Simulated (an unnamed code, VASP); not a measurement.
## TePtSe: VASP beside the unnamed code

```xyz
3
Lattice="3.9077 0.0000 0.0000 -1.9538 3.3841 0.0000 0.0000 0.0000 5.3424" Properties=species:S:1:pos:R:3 pbc="T T T"
Te    0.0000    0.0000    1.3496
Pt    0.0000    2.2561    5.3023
Se    1.9538    1.1280    4.0330
```

Alike in both runs: task single point; functional LDA; k mesh 7 × 7 × 5; occupations fermi-dirac, width 0.05 eV; no spin polarisation.

|  | VASP | unnamed code |
| --- | --- | --- |
| version | VASP 6.6.1 | unnamed code |
| potentials or method | VASP PAW LDA potentials, release 64 (Te, Pt, Se), cutoff 500 eV | plane waves, PAW |
| valence electrons in the cell | 22 | 50 |

|  | VASP | unnamed code | unnamed code less VASP |
| --- | --- | --- | --- |
| gap on the k mesh at the Fermi level (eV) | none | none | - |
| rms of the force components (eV/Å) | 0.080 | 0.096 | +0.0160 |

LDA's correlation is that of Perdew and Zunger in VASP and of Perdew and Wang (1992) in the unnamed code. Atom by atom the forces differ by 0.017 eV/Å (rms over components). A gap of «none» marks a metal or a gap that the smearing closes. VASP's potentials hold 22 valence electrons a cell and the unnamed code's 50, so a difference there can come from the potentials and not from the codes.

Neither program's run includes spin-orbit coupling.
